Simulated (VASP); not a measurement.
**HfN: single point with r2SCAN**

HfN, a slab with vacuum:

```
Hf N
1.0
     3.20005    0.00000    0.00000
     0.00000    3.20005    0.00000
     0.00000    0.00000   20.52560
Hf N
3 3
Cartesian
  0.8000 0.8000 8.1292
  2.4000 2.4000 10.2628
  0.8000 0.8000 12.3964
  2.4000 2.4000 7.9102
  0.8000 0.8000 10.2628
  2.4000 2.4000 12.6154
```

```
Program             : VASP 6.6.1
Task                : single point
Functional          : r2SCAN
Potentials or basis : VASP PAW PBE potentials, release 64 (Hf_pv, N)
Cutoff              : 520 eV
k mesh              : 13 × 13 × 1
Occupations         : fermi-dirac, width 0.1 eV
Spin                : no spin polarisation
```

```
Largest force          : 0.092 eV/Å
Band gap on the k mesh : zero (an odd number of electrons rules out a gap without spin polarisation)
```

Forces in eV/Å, atoms in the order of the input:
```
Hf   0.000  0.000  0.092
Hf   0.000  0.000  0.000
Hf   0.000  0.000 -0.092
N    0.000  0.000  0.062
N    0.000  0.000  0.000
N    0.000  0.000 -0.062
```

Levels at points of the mesh, in eV from the Fermi level:
```tsv
k point	band 19	band 20	band 21	band 22	band 23	band 24	band 25	band 26	band 27	band 28
(0.00, 0.00, 0.00)	-3.18	-3.18	-2.99	-2.99	-2.11	-0.53	-0.03	0.27	0.27	1.03
```

Wall time 11 min on 1 thread of Intel(R) Xeon(R) 6975P-C (Granite Rapids), on a shared host, peak memory 0.43 GiB.

Caveat: the PAW data sets were made with another functional, which shifts forces and pressure a little; spin-orbit coupling is left out, which moves the levels of the heavy elements.
